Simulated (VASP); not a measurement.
Input of a VASP 6.6.1 run:

The input INCAR:

```
SYSTEM = Ba2SrTi3O9
ALGO = Normal
EDIFF = 1E-6
ENCUT = 520
GGA = PS
GGA_COMPAT = .FALSE.
ISIF = 2
ISMEAR = -1
LASPH = .TRUE.
LCHARG = .FALSE.
LREAL = .FALSE.
LWAVE = .FALSE.
NBANDS = 73
NELM = 120
PREC = Accurate
SIGMA = 0.05
```

The input KPOINTS:

```
k-points
0
G
  5 5 1
  0 0 0
```

POSCAR

```
Ba2SrTi3O9
1.0
    3.8914100000      0.0000000000      0.0000000000
    0.0000000000      3.8914100000      0.0000000000
    0.0000000000      0.0000000000     11.9500300000
Sr Ba Ti O
1 2 3 9
Direct
    0.0000000000      0.0000000000      0.0000000000
    0.0000000000      0.0000000000      0.3256400000
    0.0000000000      0.0000000000      0.6628200000
    0.5000000000      0.5000000000      0.1628200000
    0.5000000000      0.5000000000      0.4942300000
    0.5000000000      0.5000000000      0.8314100000
    0.5000000000      0.5000000000      0.0000000000
    0.5000000000      0.5000000000      0.3256400000
    0.5000000000      0.5000000000      0.6628200000
    0.0000000000      0.5000000000      0.1628200000
    0.0000000000      0.5000000000      0.4942300000
    0.0000000000      0.5000000000      0.8314100000
    0.5000000000      0.0000000000      0.1628200000
    0.5000000000      0.0000000000      0.4942300000
    0.5000000000      0.0000000000      0.8314100000
```

Potentials or basis: VASP PAW PBE potentials, release 64 (Sr_sv, Ba_sv, Ti_sv, O).

Launch:

```sh
$ cat potpaw_PBE.64/Sr_sv/POTCAR potpaw_PBE.64/Ba_sv/POTCAR potpaw_PBE.64/Ti_sv/POTCAR potpaw_PBE.64/O/POTCAR > POTCAR
$ mpirun -np 1 vasp_std > vasp.out
```

Q: Predict the pressure.

A: 5.4 GPa.

Q: What does it give for the band gap on the k mesh?

A: 1.89 eV (least direct gap 1.92 eV).

Stress tensor (GPa, compression positive):
```
7.06 0.00 0.00
0.00 7.06 0.00
0.00 0.00 2.09
```

Caveat: the k points lie up to 0.53 Å⁻¹ apart; the PAW data sets were made with another functional, which shifts forces and pressure a little; spin-orbit coupling is left out, which moves the levels of the heavy elements.

Run time: the PBEsol single point behind this (15 atoms in its input) took 2.4 min of wall time on one MPI rank of Intel Xeon (Emerald Rapids). The host was shared with other jobs, which can slow a run.
